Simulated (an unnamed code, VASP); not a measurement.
SiO2 in VASP and in the unnamed code

INCAR

```
SYSTEM = SiO2
PREC = Accurate
ENCUT = 520
EDIFF = 1E-7
ISMEAR = 0
SIGMA = 0.05
LREAL = .False.
LASPH = .True.
NELM = 100
ALGO = Normal
ISIF = 2
LWAVE = .False.
LCHARG = .True.
LELF = .True.
LVHAR = .True.
NBANDS = 25
```

Contents of KPOINTS:

```
regular mesh
0
Gamma
  6 6 8
  0 0 0
```

File POSCAR:

```
SiO2
1.0
    4.1551517022      0.0000000000      0.0000000000
    0.0000000000      4.1551517022      0.0000000000
    0.0000000000      0.0000000000      2.9168000000
Si O
2 4
Direct
    0.5000000000      0.5000000000      0.5000000000
    0.0000000000      0.0000000000      0.0000000000
    0.6944252994      0.6944252994      0.0000000000
    0.1944252994      0.8055747006      0.5000000000
    0.3055747006      0.3055747006      0.0000000000
    0.8055747006      0.1944252994      0.5000000000
```

Input for the unnamed code:

```yaml
crystal:
  lattice:
    - [4.1551517022, 0.0, 0.0]
    - [0.0, 4.1551517022, 0.0]
    - [0.0, 0.0, 2.9168]
  atoms:
    - { symbol: Si, position: [0.5, 0.5, 0.5] }
    - { symbol: Si, position: [0.0, 0.0, 0.0] }
    - { symbol: O, position: [0.6944252994, 0.6944252994, 0.0] }
    - { symbol: O, position: [0.1944252994, 0.8055747006, 0.5] }
    - { symbol: O, position: [0.3055747006, 0.3055747006, 0.0] }
    - { symbol: O, position: [0.8055747006, 0.1944252994, 0.5] }
basis:
  ecutwfc: 520.0
kpoints:
  mp_grid: { grid: [6, 6, 8] }
hamiltonian:
  xc: lda
  pseudopotentials: { kind: paw, paw: { folder: soft_1 } }
scf:
  occupations: { method: gaussian, width: 0.05 }
output:
  forces: true
  stress: true
  eigenvalues: true
```

Alike in both runs: task single point; functional LDA; k mesh 6 × 6 × 8; occupations gaussian, width 0.05 eV; no spin polarisation.

```csv
,VASP,unnamed code
version,VASP 6.6.1,unnamed code
potentials or method,"VASP PAW LDA potentials, release 64 (Si, O), cutoff 520 eV","scalar-relativistic, plane waves, PAW"
valence electrons in the cell,32,32
```

|  | VASP | unnamed code | unnamed code less VASP |
| --- | --- | --- | --- |
| gap on the k mesh at the Fermi level (eV) | 3.89 | 3.89 | 0.000 |
| least direct gap on the mesh (eV) | 3.89 | 3.89 | 0.000 |
| pressure (GPa) | -26.4 | -27.2 | -0.84 |
| traceless stress, the component that is largest in VASP (GPa) | -23.93 | -24.11 | -0.181 |
| rms of the force components (eV/Å) | 0.106 | 0.108 | +0.0015 |

LDA's correlation is that of Perdew and Zunger in VASP and of Perdew and Wang (1992) in the unnamed code. Atom by atom the forces differ by 0.001 eV/Å (rms over components).

How long it took:

- unnamed code: 4.1 s of wall time on 2 threads of an Arm Neoverse N1, started by `dft run input.yaml --threads 2 --pin off --max-ram 4096MiB --backend cpu --events-out ev --progress --plain --runs-dir out`.

Each run was timed once on a host shared with other jobs, which can slow it. A time includes anything else that the run computed. The unnamed code was a development build.
